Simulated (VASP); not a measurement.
Wanted: the native input for a VASP 6.6.1 run.

| Item | Value |
| --- | --- |
| Task | relaxation of shape and atoms at fixed volume |
| Functional | PBE |
| Potentials or basis | VASP PAW PBE potentials, release 64 (Mn_pv, O) |
| Cutoff | 600 eV |
| k mesh | 14 × 14 × 14 |
| Occupations | gaussian, width 0.05 eV |
| Spin | no spin polarisation |
| Dipole correction | no |
| Further INCAR settings | ALGO = Normal; EDIFF = 1e-06; IBRION = 2; EDIFFG = -0.01; NSW = 60; ISIF = 4 |

The structure of MnO lies in POSCAR:

```
MnO
1.0
    1.5569567538      0.8989094023      2.0470648189
   -1.5569567538      0.8989094023      2.0470648189
    0.0000000000     -1.7978188005      2.0470648207
Mn O
1 1
Direct
    1.0000000000      0.0000000000      0.0000000000
    0.5000000000      0.5000000000      0.5000000000
```

The input as run:

INCAR

```
SYSTEM = MnO
PREC     = Accurate       ! precision mode
ENCUT    = 600            ! plane-wave cutoff, eV
EDIFF    = 1E-6           ! SCF threshold, eV
ISMEAR   = 0              ! smearing method
SIGMA    = 0.05           ! smearing width, eV
LREAL    = .FALSE.        ! projectors in reciprocal space
LASPH    = .TRUE.         ! aspherical terms in the spheres
NELM     = 100            ! most SCF steps
ALGO     = Normal         ! electronic algorithm
ISIF     = 4              ! what is computed and relaxed
LWAVE    = .FALSE.        ! write WAVECAR
LCHARG   = .FALSE.        ! write CHGCAR
GGA      = PE             ! functional
IBRION   = 2              ! ionic algorithm
NSW      = 60             ! ionic steps
EDIFFG   = -0.01          ! ionic threshold
```

KPOINTS

```
Automatic mesh
0
G
  14 14 14
  0 0 0
```

Potentials or basis: VASP PAW PBE potentials, release 64 (Mn_pv, O).

The run is started by

```sh
$ cat potpaw_PBE.64/Mn_pv/POTCAR potpaw_PBE.64/O/POTCAR > POTCAR
$ mpirun -np 1 vasp_std > vasp.out
```

It gave:

* Energy gained by relaxing: 0.1 meV/atom
* Ionic steps: 3
* Pressure after relaxing: -4.0 GPa
* Band gap on the k mesh: zero (an odd number of electrons rules out a gap without spin polarisation)

Caveat: an odd number of electrons without spin polarisation forces a metal; a magnetic or distorted state may lie lower; the run has no spin polarisation; semilocal functionals often make such compounds metallic where correlation or magnetic order opens a gap, which also shifts bond lengths.

Wall time 75 s on 1 thread of Intel(R) Xeon(R) Platinum 8259CL CPU @ 2.50GHz (Skylake/Cascade Lake), on a shared host, peak memory 0.21 GiB.
